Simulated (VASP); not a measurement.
# Be (P6_3/mmc) in VASP: a series of runs, part 2 of 2

VASP 6.6.1.

## (5) Single point, LDA

Contents of INCAR:

```
PREC = Accurate ; ENCUT = 600
EDIFF = 1E-6 ; ISMEAR = 0
SIGMA = 0.05 ; LREAL = False
LASPH = True ; NELM = 120
ALGO = Normal ; ISIF = 2
LWAVE = False ; LCHARG = True
GGA = CA ; LELF = True
LVHAR = True ; NBANDS = 9
GGA_COMPAT = False
```

Contents of KPOINTS:

```
regular mesh
0
Gamma
  24 24 13
```

Contents of POSCAR:

```
Be
1.0
    2.2281606107      0.0000000000      0.0000000000
   -1.1140803054      1.9296436926      0.0000000000
    0.0000000000      0.0000000000      3.5115684924
Be
2
Direct
    0.3333333333      0.6666666667      0.2500000000
    0.6666666667      0.3333333333      0.7500000000
```

Potentials or basis: VASP PAW LDA potentials, release 64 (Be).

Launch:

```
> cat potpaw_LDA.64/Be/POTCAR > POTCAR
> mpirun -np 1 vasp_std > vasp.out
```

OUTCAR:

```text
PREC = Accurate
   ENCUT = 600
   EDIFF = 1E-6
   ISMEAR = 0
   LREAL = False
   LASPH = True
   NELM = 120
   ISIF = 2
   GGA = CA

 ion  position               nearest neighbor table
   1  0.333  0.667  0.250-   2 2.18   2 2.18   2 2.18   2 2.18   2 2.18   2 2.18
   2  0.667  0.333  0.750-   1 2.18   1 2.18   1 2.18   1 2.18   1 2.18   1 2.18

  LATTYP: Found a hexagonal cell.
 ALAT       =     2.2281606107
 C/A-ratio  =     1.5759943316

  Lattice vectors:

 A1 = (   2.2281606107,   0.0000000000,   0.0000000000)
 A2 = (  -1.1140803054,   1.9296436926,   0.0000000000)
 A3 = (   0.0000000000,   0.0000000000,   3.5115684924)

Analysis of symmetry for initial positions (statically):
=====================================================================
 Subroutine PRICEL returns:
 Original cell was already a primitive cell.

 Routine SETGRP: Setting up the symmetry group for a
 hexagonal supercell.

 Subroutine GETGRP returns: Found 24 space group operations
 (whereof 12 operations were pure point group operations)
 out of a pool of 24 trial point group operations.

The static configuration has the point symmetry D_3d.
 The point group associated with its full space group is D_6h.

Analysis of symmetry for dynamics (positions and initial velocities):
=====================================================================
 Subroutine PRICEL returns:
 Original cell was already a primitive cell.

 Routine SETGRP: Setting up the symmetry group for a
 hexagonal supercell.

 Subroutine GETGRP returns: Found 24 space group operations
 (whereof 12 operations were pure point group operations)
 out of a pool of 24 trial point group operations.

The dynamic configuration has the point symmetry D_3d.
 The point group associated with its full space group is D_6h.

 Subroutine INISYM returns: Found 24 space group operations
 (whereof 12 operations are pure point group operations),
[... 113 lines left out ...]
   IALGO  =     38    algorithm
   IMIX   =      4    mixing-type and parameters
     AMIX     =   0.40;   BMIX     =  1.00
     AMIX_MAG =   1.60;   BMIX_MAG =  1.00
  volume/ion in A,a.u.               =       7.55        50.94
  Fermi-wavevector in a.u.,A,eV,Ry     =   1.051445  1.986943 15.041739  1.105537
  Thomas-Fermi vector in A             =   2.186488
   LORBIT       =      0    0 simple, 1 ext, 2 COOP (PROOUT), +10 PAW based schemes
   GGA     = CA    functional components
   LHFCALC =     F    Hartree Fock is set to
   AEXX    =    0.0000 exact exchange contribution
   IVDW    =     0    specifies the selected vdW correction
   LEPSILON=     F    determine dielectric tensor
   LRPA    =     F    only Hartree local field effects (RPA)
 non-spin polarized calculation
 Gauss-broadening in eV      SIGMA  =   0.05
  energy-cutoff  :      600.00
  volume of cell :       15.10
 maximum number of plane-waves:       527
 NGX is ok and might be reduce to    18

 number of electron       4.0000000 magnetization

 Free energy of the ion-electron system (eV)
  ---------------------------------------------------
  ext. energy  EPLUGINS =         0.00000000
  ---------------------------------------------------
  free energy    TOTEN  =        -8.41772500 eV

  energy without entropy =       -8.41750891  energy(sigma->0) =       -8.41761696

 E-fermi :   7.1024     XC(G=0): -10.7742

 val. band max:        7.0894684131   @ k =   0.2917   0.2917   0.0000
 cond. band min:       7.1116278421   @ k =   0.2917   0.2917   0.0000
 fundamental gap:      0.0221594290
 Fermi energy:         7.1023612614

 k-point     1 :       0.0000    0.0000    0.0000
  band No.  band energies     occupation
      1      -4.3008      2.00000
      2       2.5343      2.00000
      3       8.5258      0.00000
      4      23.4844      0.00000
      5      23.4844      0.00000
      6      26.4067      0.00000
      7      26.4067      0.00000
      8      28.4722      0.00000
      9      35.1680      0.00000
[... 265 lines left out ...]
 k-point    24 :       0.4583    0.0417    0.0000
  band No.  band energies     occupation
      1       1.8983      2.00000
      2       4.2322      2.00000
      3      10.7008      0.00000
      4      14.0697      0.00000
      5      14.1549      0.00000
      6      15.7682      0.00000
      7      18.6554      0.00000
      8      24.3699      0.00000
      9      27.9672      0.00000

 [... further k-points ...]
[... 5 lines left out ...]
  --------------------------------------------------------------------------------------
  -------------------------------------------------------------------------------------
  Total        0.0439671      0.0439671      0.0443706     -0.0000000      0.0000000     -0.0000000
  in kB        4.6656632      4.6656632      4.7084790     -0.0000000      0.0000000     -0.0000000
  external PRESSURE =       4.6799351 kB  Pullay stress =       0.0000000 kB

 VOLUME and BASIS-vectors are now :
 -----------------------------------------------------------------------------
  energy-cutoff  :      600.00
  volume of cell :       15.10
      direct lattice vectors                 reciprocal lattice vectors
     2.228160611  0.000000000  0.000000000     0.448800681  0.259115194  0.000000000
    -1.114080305  1.929643693  0.000000000     0.000000000  0.518230388  0.000000000
     0.000000000  0.000000000  3.511568492     0.000000000  0.000000000  0.284773030

 POSITION                                       TOTAL-FORCE (eV/Angst)
 -----------------------------------------------------------------------------------
     -0.00000      1.28643      0.87789        -0.000000      0.000000      0.000000
      1.11408      0.64321      2.63368         0.000000     -0.000000      0.000000
 -----------------------------------------------------------------------------------
    total drift:                                0.000000     -0.000000      0.000000

  FREE ENERGIE OF THE ION-ELECTRON SYSTEM (eV)
  ---------------------------------------------------
  free  energy   TOTEN  =        -8.4177250021 eV

  energy  without entropy=       -8.4175089095  energy(sigma->0) =       -8.41761696
```

OSZICAR:

```text
N       E                     dE             d eps       ncg     rms          rms(c)
DAV:   1    -0.357399395765E+01   -0.35740E+01   -0.19495E+03  7766   0.411E+02
DAV:   2    -0.841367348397E+01   -0.48397E+01   -0.47195E+01 11394   0.521E+01
DAV:   3    -0.847506188347E+01   -0.61388E-01   -0.60891E-01  8565   0.399E+00
DAV:   4    -0.847514623609E+01   -0.84353E-04   -0.84351E-04  9205   0.130E-01
DAV:   5    -0.847514624834E+01   -0.12253E-07   -0.12693E-07  8394   0.194E-03    0.128E+00
DAV:   6    -0.843578145801E+01    0.39365E-01   -0.26673E-03  8634   0.341E-01    0.770E-01
DAV:   7    -0.841773359384E+01    0.18048E-01   -0.43342E-03  9112   0.427E-01    0.205E-02
DAV:   8    -0.841772607282E+01    0.75210E-05   -0.13155E-05  8429   0.282E-02    0.538E-03
DAV:   9    -0.841772500827E+01    0.10645E-05   -0.55830E-07  8328   0.586E-03    0.607E-04
DAV:  10    -0.841772500209E+01    0.61843E-08   -0.26717E-09  4425   0.414E-04
   1 F= -.84177250E+01 E0= -.84176170E+01  d E =-.216093E-03
```

Wall time 32 s (1 thread of Intel Xeon 8481C, shared host); peak memory 0.17 GiB.

What came out:

| Property | Result |
| --- | --- |
| Free energy | -8.4177 eV |
| Pressure | 0.5 GPa |
| Band gap on the k mesh | zero (bands 2 and 3 overlap by 2.10 eV) |

The gap in the log of VASP goes by the Fermi energy; the results here count the filled bands.